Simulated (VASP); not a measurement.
# Ba (Im-3m) in VASP: elastic constants with LDA

Aim: the elastic constants of Ba with LDA.

Program: VASP 6.6.1. These are calculated values, not measurements. Logs are shortened: lines on timing, memory, paths and dates and some standing lists are left out, and cuts for length are marked.

## (1) The cell of the first run

It takes space group Im-3m (No. 229, cubic). Conventional cell: a = 4.764 Å, b = 4.764 Å, c = 4.764 Å, α = 90.00°, β = 90.00°, γ = 90.00°. Within 5.4 Å of Ba (site symmetry m-3m) lie 14 Ba at 4.13 to 4.76 Å.

## (2) Elastic constants, LDA

File INCAR:

```
SYSTEM = Ba
PREC     = Accurate       ! precision mode
ENCUT    = 600            ! plane-wave cutoff, eV
EDIFF    = 1E-8           ! SCF threshold, eV
ISMEAR   = -1             ! smearing method
SIGMA    = 0.15           ! smearing width, eV
LREAL    = .False.        ! projectors in reciprocal space
LASPH    = .True.         ! aspherical terms in the spheres
NELM     = 80             ! most SCF steps
ALGO     = Normal         ! electronic algorithm
ISIF     = 3              ! what is computed and relaxed
LWAVE    = .False.        ! write WAVECAR
LCHARG   = .False.        ! write CHGCAR
IBRION   = 6              ! ionic algorithm
NFREE    = 2            
POTIM    = 0.015          ! step
NSW      = 1              ! ionic steps
```

File KPOINTS:

```
Automatic mesh
0
Gamma
  12 12 12
  0 0 0
```

File POSCAR:

```
Ba
1.0
   -2.3819154651      2.3819154651      2.3819154651
    2.3819154651     -2.3819154651      2.3819154651
    2.3819154651      2.3819154651     -2.3819154651
Ba
1
Direct
    0.0000000000      0.0000000000      0.0000000000
```

Potentials or basis: VASP PAW LDA potentials, release 64 (Ba_sv).

Started as:

```sh
cat potpaw_LDA.64/Ba_sv/POTCAR > POTCAR
mpirun -np 1 vasp_std > vasp.out
```

OUTCAR:

```text
SYSTEM = Ba
   PREC = Accurate
   ENCUT = 600
   EDIFF = 1E-8
   ISMEAR = -1
   LREAL = .False.
   LASPH = .True.
   NELM = 80
   ISIF = 3
   IBRION = 6
   NFREE = 2
   POTIM = 0.015
   NSW = 1

 ion  position               nearest neighbor table
   1  0.000  0.000  0.000-

  LATTYP: Found a body centered cubic cell.
 ALAT       =     4.7638309302

  Lattice vectors:

 A1 = (  -2.3819154651,   2.3819154651,   2.3819154651)
 A2 = (   2.3819154651,  -2.3819154651,   2.3819154651)
 A3 = (   2.3819154651,   2.3819154651,  -2.3819154651)

Analysis of symmetry for initial positions (statically):
=====================================================================
 Subroutine PRICEL returns:
 Original cell was already a primitive cell.

 Routine SETGRP: Setting up the symmetry group for a
 body centered cubic supercell.

 Subroutine GETGRP returns: Found 48 space group operations
 (whereof 48 operations were pure point group operations)
 out of a pool of 48 trial point group operations.

The static configuration has the point symmetry O_h .

Analysis of symmetry for dynamics (positions and initial velocities):
=====================================================================
 Subroutine PRICEL returns:
 Original cell was already a primitive cell.

 Routine SETGRP: Setting up the symmetry group for a
 body centered cubic supercell.

 Subroutine GETGRP returns: Found 48 space group operations
 (whereof 48 operations were pure point group operations)
 out of a pool of 48 trial point group operations.

The dynamic configuration has the point symmetry O_h .

 Subroutine INISYM returns: Found 48 space group operations
 (whereof 48 operations are pure point group operations),
 and found     1 'primitive' translations

----------------------------------------------------------------------------------------

                                     Primitive cell

  volume of cell :      54.0554

  direct lattice vectors                    reciprocal lattice vectors
    -2.381915465  2.381915465  2.381915465     0.000000000  0.209915090  0.209915090
     2.381915465 -2.381915465  2.381915465     0.209915090  0.000000000  0.209915090
     2.381915465  2.381915465 -2.381915465     0.209915090  0.209915090  0.000000000

  length of vectors
     4.125598605  4.125598605  4.125598605     0.296864768  0.296864768  0.296864768

  position of ions in fractional coordinates (direct lattice)
     0.000000000  0.000000000  0.000000000

  ion indices of the primitive-cell ions
   primitive index   ion index
                 1           1

----------------------------------------------------------------------------------------

 KPOINTS: Automatic mesh

Automatic generation of k-mesh.
 Grid dimensions read from file:
 generate k-points for:   12   12   12

 Generating k-lattice:

  Cartesian coordinates                     Fractional coordinates (reciprocal lattice)
     0.000000000  0.017492924  0.017492924     0.083333333  0.000000000  0.000000000
     0.017492924  0.000000000  0.017492924     0.000000000  0.083333333  0.000000000
     0.017492924  0.017492924  0.000000000     0.000000000  0.000000000  0.083333333

  Length of vectors
     0.024738731  0.024738731  0.024738731

  Shift w.r.t. Gamma in fractional coordinates (k-lattice)
     0.000000000  0.000000000  0.000000000

 Subroutine IBZKPT returns following result:
 ===========================================

 Found     72 irreducible k-points:

 Following reciprocal coordinates:
            Coordinates               Weight
  0.000000  0.000000  0.000000      1.000000
  0.083333  0.000000  0.000000     12.000000
  0.166667  0.000000  0.000000     12.000000
  0.250000  0.000000  0.000000     12.000000
  0.333333  0.000000  0.000000     12.000000
  0.416667  0.000000  0.000000     12.000000
[... 16 lines left out ...]
  0.333333  0.083333  0.083333     24.000000
  0.416667  0.083333  0.083333     12.000000
 [... further k-points ...]
   k-points           NKPTS =     72   k-points in BZ     NKDIM =     72   number of bands    NBANDS=      9
   number of dos      NEDOS =    301   number of ions     NIONS =      1
   total plane-waves  NPLWV =  46656
   dimension x,y,z NGX =    36 NGY =   36 NGZ =   36
[... 28 lines left out ...]
   EFERMI =   0.00;   METHOD = LEGACY
   ISMEAR =    -1;   SIGMA  =   0.15  broadening in eV -4-tet -1-fermi 0-gaus
   EFERMI_NEDOS =   21; number of points for ismear=-14 and -15
   IALGO  =     38    algorithm
   IMIX   =      4    mixing-type and parameters
     AMIX     =   0.40;   BMIX     =  1.00
     AMIX_MAG =   1.60;   BMIX_MAG =  1.00
  volume/ion in A,a.u.               =      54.06       364.78
  Fermi-wavevector in a.u.,A,eV,Ry     =   0.932814  1.762763 11.839006  0.870142
  Thomas-Fermi vector in A             =   2.059451
   LORBIT       =      0    0 simple, 1 ext, 2 COOP (PROOUT), +10 PAW based schemes
   GGA     = CA    functional components
   LHFCALC =     F    Hartree Fock is set to
   AEXX    =    0.0000 exact exchange contribution
   IVDW    =     0    specifies the selected vdW correction
   LEPSILON=     F    determine dielectric tensor
   LRPA    =     F    only Hartree local field effects (RPA)
 finite differences with symmetry
 non-spin polarized calculation
  energy-cutoff  :      600.00
  volume of cell :       54.06
 maximum number of plane-waves:      1865
 NGX is ok and might be reduce to    36
   NGX = 17   NGY = 17   NGZ = 17

--------------------------------------- Ionic step        1  -------------------------------------------

 number of electron      10.0000000 magnetization

 Free energy of the ion-electron system (eV)
  ---------------------------------------------------
  ext. energy  EPLUGINS =         0.00000000
  ---------------------------------------------------
  free energy    TOTEN  =        -2.29663991 eV

  energy without entropy =       -2.19461584  energy(sigma->0) =       -2.24562787

------------------------ aborting loop because EDIFF is reached ----------------------------------------

  FORCE on cell =-STRESS in cart. coord.  units (eV):
  Direction    XX          YY          ZZ          XY          YZ          ZX
  --------------------------------------------------------------------------------------
  -------------------------------------------------------------------------------------
  Total        0.0311365      0.0311365      0.0311365      0.0000000      0.0000000      0.0000000
  in kB        0.9228703      0.9228703      0.9228703      0.0000000      0.0000000      0.0000000
  external PRESSURE =       0.9228703 kB  Pullay stress =       0.0000000 kB
[... 86 lines left out ...]
  FREE ENERGIE OF THE ION-ELECTRON SYSTEM (eV)
  ---------------------------------------------------
  free  energy   TOTEN  =        -2.2956433462 eV

  energy  without entropy=       -2.1942965397  energy(sigma->0) =       -2.24496994

[... ionic steps 4 to 12 ...]

--------------------------------------- Ionic step       13  -------------------------------------------

 number of electron      10.0000000 magnetization

------------------------ aborting loop because EDIFF is reached ----------------------------------------
[... 65 lines left out ...]
--------------------------------------- Ionic step       15  -------------------------------------------

 number of electron      10.0000000 magnetization

 Free energy of the ion-electron system (eV)
  ---------------------------------------------------
  ext. energy  EPLUGINS =         0.00000000
  ---------------------------------------------------
  free energy    TOTEN  =        -2.29664026 eV

  energy without entropy =       -2.19461606  energy(sigma->0) =       -2.24562816

 E-fermi :   1.9940     XC(G=0):  -8.1287

 val. band max:        1.9873897443   @ k =  -0.3333   0.5000   0.1667
 cond. band min:       2.0043509111   @ k =   0.3333   0.3333   0.0000
 fundamental gap:      0.0169611668
 Fermi energy:         1.9939502106

 k-point     1 :       0.0000    0.0000    0.0000
  band No.  band energies     occupation
      1     -26.6148      2.00000
      2     -11.4588      2.00000
      3     -11.4588      2.00000
      4     -11.4588      2.00000
      5      -0.8426      2.00000
      6       3.8886      0.00001
      7       3.8886      0.00001
      8       3.8886      0.00001
      9       5.5725      0.00000
[... 265 lines left out ...]
 k-point    24 :       0.4167    0.0833    0.0833
  band No.  band energies     occupation
      1     -26.5279      2.00000
      2     -12.1665      2.00000
      3     -11.7349      2.00000
      4     -11.5183      2.00000
      5       1.2762      1.98343
      6       2.5081      0.06287
      7       3.5654      0.00006
      8       5.7274      0.00000
      9       6.2785      0.00000

 [... further k-points ...]
[... 5 lines left out ...]
  --------------------------------------------------------------------------------------
  -------------------------------------------------------------------------------------
  Total        0.0309768      0.0309768      0.0309768     -0.0000000      0.0000000     -0.0000000
  in kB        0.9181390      0.9181390      0.9181390     -0.0000000      0.0000000     -0.0000000
  external PRESSURE =       0.9181390 kB  Pullay stress =       0.0000000 kB
[... 16 lines left out ...]
  FREE ENERGIE OF THE ION-ELECTRON SYSTEM (eV)
  ---------------------------------------------------
  free  energy   TOTEN  =        -2.2966402629 eV

  energy  without entropy=       -2.1946160638  energy(sigma->0) =       -2.24562816

 INTERNAL STRAIN TENSORS FROM STRAINED CELLS
 ============================================

 INTERNAL STRAIN TENSOR FOR ION    1 for displacements in x,y,z  (eV/Angst):
          X           Y           Z          XY          YZ          ZX
  --------------------------------------------------------------------------------
  x     0.00000     0.00000     0.00000    -0.00000    -0.00000     0.00000
  y    -0.00000     0.00000    -0.00000     0.00000     0.00000     0.00000
  z     0.00000    -0.00000    -0.00000    -0.00000    -0.00000     0.00000

 INTERNAL STRAIN TENSORS FROM DISPLACED ATOMS
 ============================================

 INTERNAL STRAIN TENSOR FOR ION    1 for displacements in x,y,z  (eV/Angst):
          X           Y           Z          XY          YZ          ZX
  --------------------------------------------------------------------------------
  x     0.00000     0.00000     0.00000     0.00000     0.00000     0.00000
  y     0.00000     0.00000     0.00000     0.00000     0.00000     0.00000
  z     0.00000     0.00000     0.00000     0.00000     0.00000     0.00000

 Eigenvectors and eigenvalues of the dynamical matrix
 ----------------------------------------------------

   1 f/i=    0.000000 THz     0.000000 2PiTHz    0.000000 cm-1     0.000000 meV
             X         Y         Z           dx          dy          dz
      0.000000  0.000000  0.000000     1.000000    0.000000    0.000000

   2 f/i=    0.000000 THz     0.000000 2PiTHz    0.000000 cm-1     0.000000 meV
             X         Y         Z           dx          dy          dz
      0.000000  0.000000  0.000000     0.000000    1.000000    0.000000

   3 f/i=    0.000000 THz     0.000000 2PiTHz    0.000000 cm-1     0.000000 meV
             X         Y         Z           dx          dy          dz
      0.000000  0.000000  0.000000     0.000000    0.000000    1.000000

--------------------------------------------------------------------------------------------------------

 ELASTIC MODULI CONTR FROM IONIC RELAXATION (kBar)
 Direction    XX          YY          ZZ          XY          YZ          ZX
 --------------------------------------------------------------------------------
 XX           0.0000      0.0000      0.0000      0.0000      0.0000      0.0000
 YY           0.0000      0.0000      0.0000      0.0000      0.0000      0.0000
 ZZ           0.0000      0.0000      0.0000      0.0000      0.0000      0.0000
 XY           0.0000      0.0000      0.0000      0.0000      0.0000      0.0000
 YZ           0.0000      0.0000      0.0000      0.0000      0.0000      0.0000
 ZX           0.0000      0.0000      0.0000      0.0000      0.0000      0.0000
 --------------------------------------------------------------------------------

 TOTAL ELASTIC MODULI (kBar)
 Direction    XX          YY          ZZ          XY          YZ          ZX
 --------------------------------------------------------------------------------
 XX         134.4003     88.7100     88.7100     -0.0000     -0.0000      0.0000
 YY          88.7100    134.4003     88.7100      0.0000     -0.0000     -0.0000
 ZZ          88.7100     88.7100    134.4003     -0.0000     -0.0000      0.0000
 XY          -0.0000      0.0000     -0.0000    115.1549      0.0000      0.0000
 YZ          -0.0000     -0.0000     -0.0000      0.0000    115.1549      0.0000
 ZX           0.0000     -0.0000      0.0000      0.0000      0.0000    115.1549
 --------------------------------------------------------------------------------
```

Wall time 16 min (1 thread of AMD EPYC 9R45 (Zen 5), shared host); peak memory 0.55 GiB.

What came out:

| Quantity | Value |
| --- | --- |
| Elastic constants C11, C12, C44 | 14, 9, 12 GPa |
| Voigt bulk modulus | 10 GPa |

Elastic tensor in Voigt notation (GPa, in the Cartesian axes of the cell as first typed):
```
14  9  9  0  0  0
 9 14  9  0  0  0
 9  9 14  0  0  0
 0  0  0 12  0  0
 0  0  0  0 12  0
 0  0  0  0  0 12
```

Clamped-ion elastic tensor (GPa):
```
14  9  9  0  0  0
 9 14  9  0  0  0
 9  9 14  0  0  0
 0  0  0 12  0  0
 0  0  0  0 12  0
 0  0  0  0  0 12
```

On the elastic constants: the cell is under a pressure of 0.09 GPa, the mean of the first three numbers on OUTCAR's first "in kB" line. With IBRION = 6, VASP's tables follow a convention in which the nine constants of the upper-left block (C11, C12, …, C33) lack the cell's pressure, while stability, moduli and sound speeds follow from the slopes of stress against strain, which include it. So 0.09 GPa was added to those nine, and the others, such as C44, are unchanged. That makes C11 14 GPa in place of 13. The table in the OUTCAR excerpt is as VASP printed it.

Caveat: spin-orbit coupling is left out, which moves the levels of the heavy elements.
